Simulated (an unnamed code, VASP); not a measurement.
**AlN in VASP and in the unnamed code**

```
Al N
1.0
     3.10506    0.00000    0.00000
    -1.55253    2.68906    0.00000
     0.00000    0.00000    4.94329
Al N
2 2
Direct
  0.33333 0.66667 0.99949
  0.66667 0.33333 0.49949
  0.33333 0.66667 0.38251
  0.66667 0.33333 0.88251
```

Alike in both runs: functional HSE06; k mesh 6 × 6 × 4; no spin polarisation.

The unnamed code relaxed the structure, and its values are those at the end. VASP's run is a single point on that final structure, the one shown.

```csv
,VASP,unnamed code
version,VASP 6.6.1,unnamed code
potentials or method,"VASP PAW PBE potentials, release 64 (Al, N)","scalar-relativistic, plane waves, PAW"
plane-wave cutoff (eV),520,420
occupations,"gaussian, width 0.01 eV",fixed
valence electrons in the cell,16,16
```

VASP gave:

| Item | Value |
| --- | --- |
| gap on the k mesh at the Fermi level (eV) | 5.63 |
| least direct gap on the mesh (eV) | 5.63 |
| pressure (GPa) | 0.9 |

**Question.** What did the unnamed code give for the same quantities?

**Answer.** gap on the k mesh at the Fermi level (eV): 5.64; least direct gap on the mesh (eV): 5.64; pressure (GPa): 1.0.

The unnamed code's warnings: stress exchange threshold loose, stress scf threshold loose.

Time and hardware:

|  | VASP | unnamed code |
| --- | --- | --- |
| wall time | not given | 11 s |
| run on | 1 core | 8 threads |
| processor | Intel Xeon Platinum 8259CL (Skylake/Cascade Lake) | AMD EPYC 7R13 (Zen 3) |
| launch command | `mpirun -np 1 vasp_std > vasp.out` | `dft run input.yaml --threads 8 --pin off --max-ram 16384MiB --backend cpu --events-out ev --progress --plain --runs-dir out` |

Each time is that of a single run on a shared host, so it is rough. The unnamed code's time covers its whole relaxation, of 4 steps. The unnamed code was a development build.
